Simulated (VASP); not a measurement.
Wanted: the native input for a VASP 6.6.1 run.

- Task: single point
- Functional: PBE
- Potentials or basis: VASP PAW PBE potentials, release 64 (Bi_d, Mo_sv)
- Cutoff: 500 eV
- k mesh: 7 × 7 × 2
- Occupations: gaussian, width 0.2 eV
- Spin: no spin polarisation
- Dipole correction: no
- Further INCAR settings: ALGO = Normal; EDIFF = 1e-06; NBANDS = 36

The structure of BiMo3 lies in POSCAR:

```
BiMo3
1.0
    3.2010134893      0.0000000029      0.0000000000
   -1.6005067471      2.7721589982      0.0000000000
    0.0000000000      0.0000000000      8.4530785269
Bi Mo
1 3
Direct
    0.0000000000      0.0000000000      0.5000000000
    0.0000000000      0.0000000000      0.0000000000
    0.6666666667      0.3333333333      0.7757931213
    0.6666666667      0.3333333333      0.2242068787
```

The cell was generated, and may not be a known phase.

One way to write it, as run:

INCAR

```
SYSTEM = BiMo3
PREC = Accurate ; ENCUT = 500
EDIFF = 1E-6 ; ISMEAR = 0
SIGMA = 0.2 ; LREAL = .False.
LASPH = .True. ; NELM = 120
ALGO = Normal ; ISIF = 2
LWAVE = .False. ; LCHARG = .False.
GGA = PE ; NBANDS = 36
GGA_COMPAT = .False.
```

KPOINTS

```
regular mesh
0
Gamma
  7 7 2
  0 0 0
```

Potentials or basis: VASP PAW PBE potentials, release 64 (Bi_d, Mo_sv).

Command:

```bash
$ cat potpaw_PBE.64/Bi_d/POTCAR potpaw_PBE.64/Mo_sv/POTCAR > POTCAR
$ mpirun -np 1 vasp_std > vasp.out
```

It gave:

* Pressure: 0.3 GPa
* Largest force: 0.035 eV/Å
* Band gap on the k mesh: zero (an odd number of electrons rules out a gap without spin polarisation)

Caveat: the k points lie up to 0.37 Å⁻¹ apart, too coarse for converged energies and pressures of a metal; spin-orbit coupling is left out, which moves the levels of the heavy elements.

Run time: 41 s on 1 thread of Intel Xeon 8481C, with other jobs on the host, peak memory 0.2 GiB.
